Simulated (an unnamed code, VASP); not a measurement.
**Two plane-wave programs on K2Nb2O**

```xyz
5
Lattice="4.6751 0.0000 0.0000 -2.3375 4.0487 0.0000 0.0000 0.0000 6.5109" Properties=species:S:1:pos:R:3 pbc="T T T"
K     0.0000    2.6991    0.5627
K     2.3375    1.3496    0.5627
Nb    0.0000    2.6991    3.4864
Nb    2.3375    1.3496    3.4864
O     0.0000    0.0000    2.8026
```

Alike in both runs: task single point; functional PBE; k mesh 6 × 6 × 4; occupations gaussian, width 0.1 eV; collinear spin.

```csv
,VASP,unnamed code
version,VASP 6.6.1,unnamed code
potentials or method,"VASP PAW PBE potentials, release 64 (K_sv, Nb_sv, O)","scalar-relativistic, plane waves, PAW"
plane-wave cutoff (eV),520,420
valence electrons in the cell,50,50
```

The unnamed code gave:

```
gap on the k mesh at the Fermi level (eV)                     : none
pressure (GPa)                                                : -1.1
traceless stress, the component that is largest in VASP (GPa) : 2.20
rms of the force components (eV/Å)                            : 0.376
net moment per atom (μB)                                      : 0.47
size of the moment on the site where the two differ most (μB) : 0.74
```

**Question.** Which values does VASP return?

**Answer.** gap on the k mesh at the Fermi level (eV): none; pressure (GPa): -1.0; traceless stress, the component that is largest in VASP (GPa): 2.16; rms of the force components (eV/Å): 0.382; net moment per atom (μB): 0.47; size of the moment on the site where the two differ most (μB): 0.79.

Site moments also hang on the region over which each program counts them. Atom by atom the forces differ by 0.006 eV/Å (rms over components). A gap of «none» marks a metal or a gap that the smearing closes. The functional is the same, so the differences come from potentials, cutoffs and numerics. The unnamed code's warnings: no starting moments.

Cost of the runs:

- unnamed code: 30 s of wall time on 1 thread of an Arm Neoverse V2, started by `dft run input.yaml --threads 1 --pin off --max-ram 2560MiB --backend cpu --events-out ev --progress --plain --runs-dir out`.

Each time is that of a single run on a shared host, so it is rough. A run may also have computed things that aren't shown. The unnamed code was a development build. These times show the scale of the cost.
